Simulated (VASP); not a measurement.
# Ta6Si in VASP: single point with PBE

Aim: the single point of Ta6Si with PBE.

All numbers are computed with VASP 6.6.1; they aren't measurements. Logs are shortened: lines on timing, memory, paths and dates and some standing lists are left out, and cuts for length are marked.

### 1 The cell of the first run

The cell holds a slab with vacuum, 7 atoms: a = 4.694 Å, b = 4.694 Å, c = 21.488 Å, α = 90.00°, β = 90.00°, γ = 120.00°.

### 2 Single point, PBE, collinear spin

The input, INCAR:

```
PREC = Accurate ; ENCUT = 520
EDIFF = 1E-6 ; ISMEAR = 0
SIGMA = 0.1 ; LREAL = False
LASPH = True ; NELM = 150
ALGO = Normal ; ISIF = 2
LWAVE = False ; LCHARG = True
ISPIN = 2 ; MAGMOM = 0 0 0 0 0 0 2
LORBIT = 11 ; LMAXMIX = 4
LDIPOL = True ; IDIPOL = 3
DIPOL = 0.5 0.5 0.324 ; GGA = PE
LELF = True ; LVHAR = True
LVACPOTAV = True ; NBANDS = 48
```

The input, KPOINTS:

```
regular mesh
0
Gamma
  6 6 1
```

The input, POSCAR:

```
Ta6Si
1.0
    4.6937283341      0.0000000000      0.0000000000
   -2.3468641670      4.0648879758      0.0000000000
    0.0000000000      0.0000000000     21.4881921123
Ta Si
6 1
Direct
    0.6666666667      0.3333333333      0.1861487453
    0.3333333333      0.6666666667      0.2307361763
    0.0000000000      0.0000000000      0.2753236074
    0.6666666667      0.3333333333      0.3164374187
    0.3333333333      0.6666666667      0.3553085563
    0.0000000000      0.0000000000      0.3950165778
    0.0000000000      0.0000000000      0.5067058250
```

Potentials or basis: VASP PAW PBE potentials, release 64 (Ta_pv, Si).

Command:

```console
$ cat potpaw_PBE.64/Ta_pv/POTCAR potpaw_PBE.64/Si/POTCAR > POTCAR
$ mpirun -np 1 vasp_std > vasp.out
```

OUTCAR:

```text
PREC = Accurate
   ENCUT = 520
   EDIFF = 1E-6
   ISMEAR = 0
   LREAL = False
   LASPH = True
   NELM = 150
   ISIF = 2
   ISPIN = 2
   LORBIT = 11
   GGA = PE

 ion  position               nearest neighbor table
   1  0.667  0.333  0.186-   4 2.80   2 2.87   2 2.87   2 2.87   3 3.32   3 3.32   3 3.32
   2  0.333  0.667  0.231-   5 2.68   1 2.87   1 2.87   3 2.87   1 2.87   3 2.87   3 2.87   4 3.28
                             4 3.28   4 3.28
   3  0.000  0.000  0.275-   6 2.57   4 2.85   4 2.85   4 2.85   2 2.87   2 2.87   2 2.87   5 3.21
                             5 3.21   5 3.21   1 3.32   1 3.32   1 3.32
   4  0.667  0.333  0.316-   1 2.80   5 2.84   5 2.84   5 2.84   3 2.85   3 2.85   3 2.85   6 3.19
                             6 3.19   6 3.19   2 3.28   2 3.28   2 3.28
   5  0.333  0.667  0.355-   2 2.68   4 2.84   4 2.84   4 2.84   6 2.84   6 2.84   6 2.84   3 3.21
                             3 3.21   3 3.21
   6  0.000  0.000  0.395-   7 2.40   3 2.57   5 2.84   5 2.84   5 2.84   4 3.19   4 3.19   4 3.19

   7  0.000  0.000  0.507-   6 2.40

  LATTYP: Found a hexagonal cell.
 ALAT       =     4.6937283341
 C/A-ratio  =     4.5780647244

  Lattice vectors:

 A1 = (   4.6937283341,   0.0000000000,   0.0000000000)
 A2 = (  -2.3468641670,   4.0648879758,   0.0000000000)
 A3 = (   0.0000000000,   0.0000000000,  21.4881921123)

Analysis of symmetry for initial positions (statically):
=====================================================================
 Subroutine PRICEL returns:
 Original cell was already a primitive cell.

 Routine SETGRP: Setting up the symmetry group for a
 hexagonal supercell.

 Subroutine GETGRP returns: Found  6 space group operations
 (whereof  6 operations were pure point group operations)
 out of a pool of 24 trial point group operations.

The static configuration has the point symmetry C_3v.

Analysis of symmetry for dynamics (positions and initial velocities):
=====================================================================
 Subroutine PRICEL returns:
 Original cell was already a primitive cell.

 Routine SETGRP: Setting up the symmetry group for a
 hexagonal supercell.

 Subroutine GETGRP returns: Found  6 space group operations
 (whereof  6 operations were pure point group operations)
 out of a pool of 24 trial point group operations.

The dynamic configuration has the point symmetry C_3v.

Analysis of structural, dynamic, and magnetic symmetry:
=====================================================================
 Subroutine PRICEL returns:
 Original cell was already a primitive cell.

 Routine SETGRP: Setting up the symmetry group for a
 hexagonal supercell.

 Subroutine GETGRP returns: Found  6 space group operations
 (whereof  6 operations were pure point group operations)
 out of a pool of 24 trial point group operations.

The overall configuration has the point symmetry C_3v.

 Subroutine INISYM returns: Found  6 space group operations
 (whereof  6 operations are pure point group operations),
 and found     1 'primitive' translations

----------------------------------------------------------------------------------------

                                     Primitive cell

  volume of cell :     409.9835

  direct lattice vectors                    reciprocal lattice vectors
     4.693728334  0.000000000  0.000000000     0.213050251  0.123004620  0.000000000
    -2.346864167  4.064887976  0.000000000     0.000000000  0.246009240  0.000000000
     0.000000000  0.000000000 21.488192112     0.000000000  0.000000000  0.046537186

  length of vectors
     4.693728334  4.693728334 21.488192112     0.246009240  0.246009240  0.046537186

  position of ions in fractional coordinates (direct lattice)
     0.666666667  0.333333333  0.186148745
     0.333333333  0.666666667  0.230736176
     0.000000000  0.000000000  0.275323607
     0.666666667  0.333333333  0.316437419
     0.333333333  0.666666667  0.355308556
     0.000000000  0.000000000  0.395016578
     0.000000000  0.000000000  0.506705825

  ion indices of the primitive-cell ions
   primitive index   ion index
                 1           1
                 2           2
                 3           3
                 4           4
                 5           5
                 6           6
[... 45 lines left out ...]
 SYSTEM =  unknown system
   PREC   = accura    normal or accurate (medium, high low for compatibility)
   ISTART =      0    job   : 0-new  1-cont  2-samecut
   ICHARG =      2    charge: 1-file 2-atom 10-const
   ISPIN  =      2    spin polarized calculation?
   LNONCOLLINEAR =      F non collinear calculations
   LSORBIT =      F    spin-orbit coupling
   LASPH  =      T    aspherical Exc in radial PAW
   ENCUT  =  520.0 eV  38.22 Ry    6.18 a.u.   8.73  8.73 39.95*2*pi/ulx,y,z
   NELM   =    150;   NELMIN=  2; NELMDL= -5     # of ELM steps
   EDIFF  = 0.1E-05   stopping-criterion for ELM
   LREAL  =      F    real-space projection
   EDIFFG = 0.1E-04   stopping-criterion for IOM
   NSW    =      0    number of steps for IOM
   IBRION =     -1    ionic relax: 0-MD 1-quasi-New 2-CG
   NFREE  =      0    steps in history (QN), initial steepest desc. (CG)
   ISIF   =      2    stress and relaxation
   ISYM   =      2    0-nonsym 1-usesym 2-fastsym
   POTIM  = 0.5000    time-step for ionic-motion
   TEBEG  =    0.0;   TEEND  =   0.0 temperature during run
   PSTRESS=    0.0 pullay stress
   NELECT =      70.0000    total number of electrons
   NUPDOWN=      -1.0000    fix difference up-down
   EMIN   =  10.00;   EMAX   =-10.00  energy-range for DOS
   EFERMI =   0.00;   METHOD = LEGACY
   ISMEAR =     0;   SIGMA  =   0.10  broadening in eV -4-tet -1-fermi 0-gaus
   EFERMI_NEDOS =   21; number of points for ismear=-14 and -15
   IALGO  =     38    algorithm
   IMIX   =      4    mixing-type and parameters
     AMIX     =   0.40;   BMIX     =  1.00
     AMIX_MAG =   1.60;   BMIX_MAG =  1.00
  volume/ion in A,a.u.               =      58.57       395.24
  Fermi-wavevector in a.u.,A,eV,Ry     =   0.908208  1.716264 11.222656  0.824842
  Thomas-Fermi vector in A             =   2.032107
   LORBIT       =     11    0 simple, 1 ext, 2 COOP (PROOUT), +10 PAW based schemes
   GGA     = PE    functional components
   LHFCALC =     F    Hartree Fock is set to
   AEXX    =    0.0000 exact exchange contribution
   IVDW    =     0    specifies the selected vdW correction
   LEPSILON=     F    determine dielectric tensor
   LRPA    =     F    only Hartree local field effects (RPA)
 spin polarized calculation
 Gauss-broadening in eV      SIGMA  =   0.10
  energy-cutoff  :      520.00
  volume of cell :      409.98
 maximum number of plane-waves:     11057
 NGX is ok and might be reduce to    36

 dipolmoment           0.000000      0.000000     -0.031428 electrons x Angstroem

 number of electron      69.9999990 magnetization       0.0000035

 number of electron      69.9999990 magnetization      -0.0000036

 dipolmoment           0.000000      0.000000      0.150126 electrons x Angstroem

 Free energy of the ion-electron system (eV)
  ---------------------------------------------------
  ext. energy  EPLUGINS =         0.00000000
  ---------------------------------------------------
  free energy    TOTEN  =       -67.30421888 eV

  energy without entropy =      -67.25440728  energy(sigma->0) =      -67.27931308

 E-fermi :  -0.9874     XC(G=0):  -5.0418

 val. band max:       -1.0024777852   @ k =   0.3333   0.3333   0.0000
 cond. band min:      -0.9669820875   @ k =   0.3333   0.3333   0.0000
 fundamental gap:      0.0354956977
 Fermi energy:        -0.9873651136

 spin component 1

 k-point     1 :       0.0000    0.0000    0.0000
  band No.  band energies     occupation
      1     -35.5564      1.00000
      2     -35.4486      1.00000
      3     -35.3645      1.00000
      4     -35.3645      1.00000
      5     -35.2441      1.00000
      6     -35.2441      1.00000
[... 339 lines left out ...]
     46       1.5558      0.00000
     47       1.9690      0.00000
 Fermi energy:        -0.9873651136

 spin component 2

 k-point     1 :       0.0000    0.0000    0.0000
  band No.  band energies     occupation
      1     -35.5564      1.00000
      2     -35.4486      1.00000
      3     -35.3645      1.00000
      4     -35.3645      1.00000
      5     -35.2441      1.00000
      6     -35.2441      1.00000
[... 339 lines left out ...]
     46       1.5558      0.00000
     47       1.9690      0.00000
 [bands above 47 left out]

------------------------ aborting loop because EDIFF is reached ----------------------------------------

  FORCE on cell =-STRESS in cart. coord.  units (eV):
  Direction    XX          YY          ZZ          XY          YZ          ZX
  --------------------------------------------------------------------------------------
  -------------------------------------------------------------------------------------
  Total       -4.5613838     -4.5613838     -0.0485269     -0.0000000      0.0000000     -0.0000000
  in kB      -17.8254619    -17.8254619     -0.1896387     -0.0000000      0.0000000     -0.0000000
  external PRESSURE =     -11.9468541 kB  Pullay stress =       0.0000000 kB

 VOLUME and BASIS-vectors are now :
 -----------------------------------------------------------------------------
  energy-cutoff  :      520.00
  volume of cell :      409.98
      direct lattice vectors                 reciprocal lattice vectors
     4.693728334  0.000000000  0.000000000     0.213050251  0.123004620  0.000000000
    -2.346864167  4.064887976  0.000000000     0.000000000  0.246009240  0.000000000
     0.000000000  0.000000000 21.488192112     0.000000000  0.000000000  0.046537186

 POSITION                                       TOTAL-FORCE (eV/Angst)
 -----------------------------------------------------------------------------------
      2.34686      1.35496      4.00000         0.000000      0.000000      1.790765
     -0.00000      2.70993      4.95810        -0.000000     -0.000000     -0.371163
      0.00000      0.00000      5.91621         0.000000      0.000000     -1.873781
      2.34686      1.35496      6.79967        -0.000000     -0.000000      0.109824
     -0.00000      2.70993      7.63494         0.000000     -0.000000      0.923570
      0.00000      0.00000      8.48819         0.000000     -0.000000     -1.774151
      0.00000      0.00000     10.88819         0.000000     -0.000000      1.194936
 -----------------------------------------------------------------------------------
    total drift:                               -0.000000     -0.000000     -0.000183

  FREE ENERGIE OF THE ION-ELECTRON SYSTEM (eV)
  ---------------------------------------------------
  free  energy   TOTEN  =       -67.3042188821 eV

  energy  without entropy=      -67.2544072786  energy(sigma->0) =      -67.27931308

 vacuum level on the upper side and lower side of the slab         3.916         2.492

 total charge

# of ion       s       p       d       tot
------------------------------------------
    1        0.383   6.009   2.369   8.762
    2        0.388   6.109   2.452   8.949
    3        0.377   6.161   2.379   8.917
    4        0.370   6.170   2.358   8.898
    5        0.396   6.124   2.468   8.988
    6        0.407   6.080   2.533   9.019
    7        0.929   0.640   0.000   1.569
--------------------------------------------------
tot          3.249  37.294  14.559  55.102

 magnetization (x)

# of ion       s       p       d       tot
------------------------------------------
    1       -0.000  -0.000  -0.000  -0.000
    2       -0.000  -0.000   0.000   0.000
    3        0.000  -0.000   0.000   0.000
    4       -0.000  -0.000   0.000   0.000
    5       -0.000  -0.000  -0.000  -0.000
    6       -0.000  -0.000  -0.000  -0.000
    7       -0.000  -0.000   0.000  -0.000
--------------------------------------------------
tot         -0.000  -0.000  -0.000  -0.000
```

Wall time 27 min (1 thread of Intel Xeon (Emerald Rapids), shared host); peak memory 0.77 GiB.

Results:

| Property | Result |
| --- | --- |
| Free energy | -67.3042 eV |
| Largest force | 1.874 eV/Å |
| Band gap on the k mesh | zero (filled and empty bands overlap) |
| Net moment | 0.00 μB per cell |
| Valence electrons inside the program's atomic spheres | Ta 8.76, 8.95, 8.92, 8.90, 8.99, 9.02; Si 1.57 |

Forces on the atoms (eV/Å):
```
Ta   0.000  0.000  1.791
Ta   0.000  0.000 -0.371
Ta   0.000  0.000 -1.874
Ta   0.000  0.000  0.110
Ta   0.000  0.000  0.924
Ta   0.000  0.000 -1.774
Si   0.000  0.000  1.195
```

Caveat: spin-orbit coupling is left out, which moves the levels of the heavy elements.

The gap in the log of VASP goes by the Fermi energy; the results here count the filled bands.